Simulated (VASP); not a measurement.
Cr: single point with LDA

Cr:

```
CELL_PARAMETERS angstrom
-1.39425 1.39425 1.39425
1.39425 -1.39425 1.39425
1.39425 1.39425 -1.39425
ATOMIC_POSITIONS crystal
Cr 0.00000 0.00000 0.00000
```

| Property | Result |
| --- | --- |
| Program | VASP 6.6.1 |
| Task | single point |
| Functional | LDA |
| Potentials or basis | VASP PAW LDA potentials, release 64 (Cr_pv) |
| Cutoff | 500 eV |
| k mesh | 16 × 16 × 16 |
| Occupations | methfessel-paxton, width 0.03 eV |
| Spin | no spin polarisation |
| Dipole correction | no |
| Further INCAR settings | ALGO = Normal; EDIFF = 1e-06; NBANDS = 12 |

```yaml
Pressure: 0.0 GPa
Band_gap_on_the_k_mesh: zero (bands 6 and 7 overlap by 3.70 eV)
```

Levels at points of the mesh, in eV from the Fermi level:
```csv
k point,band 3,band 4,band 5,band 6,band 7,band 8,band 9,band 10
"(0.00, 0.00, 0.00)",-42.19,-7.95,-0.95,-0.95,-0.95,1.23,1.23,5.44
"(0.50, 0.00, 0.00)",-42.20,-4.71,-2.65,1.26,1.44,1.61,3.18,5.43
"(0.50, 0.50, 0.50)",-42.97,-4.71,-4.71,2.75,2.75,2.75,5.43,11.27
```

Run time: 27 s on 1 thread of AMD EPYC 7R13, with other jobs on the host, peak memory 0.09 GiB.

Caveat: an empty level that is flat over the whole mesh can mark a ghost state of the potentials, or a narrow d or f band; the run has no spin polarisation. Spin polarisation is off, so any magnetic state and its effect on volume and gap are missing.
